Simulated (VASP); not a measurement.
A run of VASP 6.6.1:

Contents of INCAR:

```
SYSTEM = CaCrF6
PREC = Accurate
ENCUT = 520
EDIFF = 1E-6
ISMEAR = 0
SIGMA = 0.05
LREAL = .False.
LASPH = .True.
NELM = 150
ALGO = Normal
ISIF = 2
LWAVE = .False.
LCHARG = .True.
ISPIN = 2
MAGMOM = 0 2 0 0 0 0 0 0
LORBIT = 11
LMAXMIX = 4
GGA = PS
LELF = .True.
LVHAR = .True.
NBANDS = 46
```

KPOINTS

```
Automatic mesh
0
Gamma
  4 4 4
  0 0 0
```

File POSCAR:

```
CaCrF6
1.0
    2.6679999500      1.5403704900      4.7176705000
   -2.6679999500      1.5403704900      4.7176705000
    0.0000000000     -3.0807409800      4.7176705000
Ca Cr F
1 1 6
Direct
    0.5000000000      0.5000000000      0.5000000000
    0.0000000000      0.0000000000      0.0000000000
    0.2200000000      0.6300000000      0.9250000000
    0.9250000000      0.2200000000      0.6300000000
    0.6300000000      0.9250000000      0.2200000000
    0.7800000000      0.3700000000      0.0750000000
    0.0750000000      0.7800000000      0.3700000000
    0.3700000000      0.0750000000      0.7800000000
```

Potentials or basis: VASP PAW PBE potentials, release 64 (Ca_sv, Cr_pv, F).

The run is started by

```sh
$ cat potpaw_PBE.64/Ca_sv/POTCAR potpaw_PBE.64/Cr_pv/POTCAR potpaw_PBE.64/F/POTCAR > POTCAR
$ mpirun -np 1 vasp_std > vasp.out
```

Hardware: 1 thread of AMD EPYC 9R45 (Zen 5) (shared host).

How long does it take, and how much memory?

It took 2.6 min on 1 thread of AMD EPYC 9R45 (Zen 5), on a shared host, peak memory 0.35 GiB. Counts: scf iterations 20, k points 14.
